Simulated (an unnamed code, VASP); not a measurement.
# Al2InAs3: VASP beside the unnamed code

Contents of INCAR:

```
SYSTEM = Al2InAs3
  PREC = Accurate
  ENCUT = 520
  EDIFF = 1E-6
  ISMEAR = 0
  SIGMA = 0.1
  LREAL = .FALSE.
  LASPH = .TRUE.
  NELM = 60
  ALGO = Normal
  ISIF = 2
  LWAVE = .FALSE.
  LCHARG = .TRUE.
  GGA = PE
  LELF = .TRUE.
  LVHAR = .TRUE.
  NBANDS = 46
```

The input KPOINTS:

```
regular mesh
0
G
  4 2 2
  0 0 0
```

POSCAR

```
Al2InAs3
1.0
    4.1554142228      0.0000000000      0.0000000000
    0.0000000000      7.1973885604      0.0000000000
    0.0000000000      0.0000000000     10.1899816000
Al In As
4 2 6
Direct
    0.0000000000      0.0000000000      0.0067530000
    0.5000000000      0.5000000000      0.0067530000
    0.5000000000      0.1666666667      0.3272110000
    0.0000000000      0.6666666667      0.3272110000
    0.0000000000      0.3333333333      0.6649550000
    0.5000000000      0.8333333333      0.6649550000
    0.0000000000      0.0000000000      0.7648440000
    0.5000000000      0.5000000000      0.7648440000
    0.0000000000      0.3333333333      0.4030270000
    0.5000000000      0.8333333333      0.4030270000
    0.5000000000      0.1666666667      0.0832100000
    0.0000000000      0.6666666667      0.0832100000
```

Input for the unnamed code:

```yaml
crystal:
  lattice:
    - [4.1554142228, 0.0, 0.0]
    - [0.0, 7.1973885604, 0.0]
    - [0.0, 0.0, 10.1899816]
  atoms:
    - { symbol: Al, position: [0.0, 0.0, 0.006753] }
    - { symbol: Al, position: [0.5, 0.5, 0.006753] }
    - { symbol: Al, position: [0.5, 0.1666666667, 0.327211] }
    - { symbol: Al, position: [0.0, 0.6666666667, 0.327211] }
    - { symbol: In, position: [0.0, 0.3333333333, 0.664955] }
    - { symbol: In, position: [0.5, 0.8333333333, 0.664955] }
    - { symbol: As, position: [0.0, 0.0, 0.764844] }
    - { symbol: As, position: [0.5, 0.5, 0.764844] }
    - { symbol: As, position: [0.0, 0.3333333333, 0.403027] }
    - { symbol: As, position: [0.5, 0.8333333333, 0.403027] }
    - { symbol: As, position: [0.5, 0.1666666667, 0.08321] }
    - { symbol: As, position: [0.0, 0.6666666667, 0.08321] }
basis:
  ecutwfc: 420
kpoints:
  mp_grid: { grid: [4, 2, 2] }
hamiltonian:
  xc: pbe
scf:
  occupations: { method: gaussian, width: 0.1 }
  lower_state_search: "off"
output:
  forces: true
  stress: true
  eigenvalues: true
```

Alike in both runs: task single point; functional PBE; k mesh 4 × 2 × 2; occupations gaussian, width 0.1 eV; no spin polarisation.

|  | VASP | unnamed code |
| --- | --- | --- |
| version | VASP 6.6.1 | unnamed code |
| potentials or method | VASP PAW PBE potentials, release 64 (Al, In_d, As) | scalar-relativistic, plane waves, PAW |
| plane-wave cutoff (eV) | 520 | 420 |
| valence electrons in the cell | 68 | 128 |

The unnamed code gave:

* gap on the k mesh at the Fermi level (eV): 0.65
* least direct gap on the mesh (eV): 0.65
* pressure (GPa): -0.1
* traceless stress, the component that is largest in VASP (GPa): 0.37
* rms of the force components (eV/Å): 0.013

Task: Estimate VASP's values.

Result: gap on the k mesh at the Fermi level (eV): 0.65; least direct gap on the mesh (eV): 0.65; pressure (GPa): 0.1; traceless stress, the component that is largest in VASP (GPa): 0.37; rms of the force components (eV/Å): 0.012.

Atom by atom the forces differ by 0.002 eV/Å (rms over components). VASP's potentials hold 68 valence electrons a cell and the unnamed code's 128, so a difference there can come from the potentials and not from the codes.

The k mesh is coarse, so the values compare programs but aren't converged.

Cost of the runs:

|  | VASP | unnamed code |
| --- | --- | --- |
| wall time | not given | 6.5 s |
| run on | 1 core | 4 threads |
| processor | Intel Xeon 6975P-C (Granite Rapids) | Arm Neoverse V1 |
| launch command | `mpirun -np 1 vasp_std > vasp.out` | `dft run input.yaml --threads 4 --pin off --max-ram 8192MiB --backend cpu --events-out ev --progress --plain --runs-dir out` |

Each time is that of a single run on a host shared with other jobs, which can slow it. A run may also have computed things that aren't shown. The unnamed code was a development build.
